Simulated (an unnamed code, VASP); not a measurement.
Two plane-wave programs on ZnH2

```
Zn H
1.0
     2.83422    0.00000    0.00000
     0.00000    2.83422    0.00000
     0.00000    0.00000    4.68377
Zn H
1 2
Direct
  0.00000 0.00000 0.50000
  0.00000 0.50000 0.70156
  0.50000 0.00000 0.29844
```

Change from the starting cell: the structure that the rattled cell fell into.

Alike in both runs: task relaxation of cell and atoms; functional PBE; k mesh 8 × 8 × 6; occupations gaussian, width 0.02 eV; no spin polarisation.

```csv
,VASP,unnamed code
version,VASP 6.6.1,unnamed code
potentials or method,"VASP PAW PBE potentials, release 64 (Zn, H_h)","scalar-relativistic, plane waves, PAW"
plane-wave cutoff (eV),1230,420
valence electrons in the cell,14,14
```

|  | VASP | unnamed code | unnamed code less VASP |
| --- | --- | --- | --- |
| gap on the k mesh at the Fermi level, each at its own relaxed structure (eV) | 3.21 | 3.18 | -0.028 |
| relaxed volume (Å³/atom) | 14.03 | 13.88 | -0.153 |
| relaxed length of the cell vector where the two differ most in proportion (Å) | 5.213 | 5.169 | -0.0441 |

Time and hardware:

- unnamed code: 55 s of wall time on 1 thread of an Arm Neoverse N1, started by `dft run input.yaml --threads 1 --pin off --max-ram 2560MiB --backend cpu --events-out ev --progress --plain --runs-dir out`.

Each run was timed once on a shared host, so it is rough. The unnamed code's time covers its whole relaxation, of 10 steps. The unnamed code was a development build.
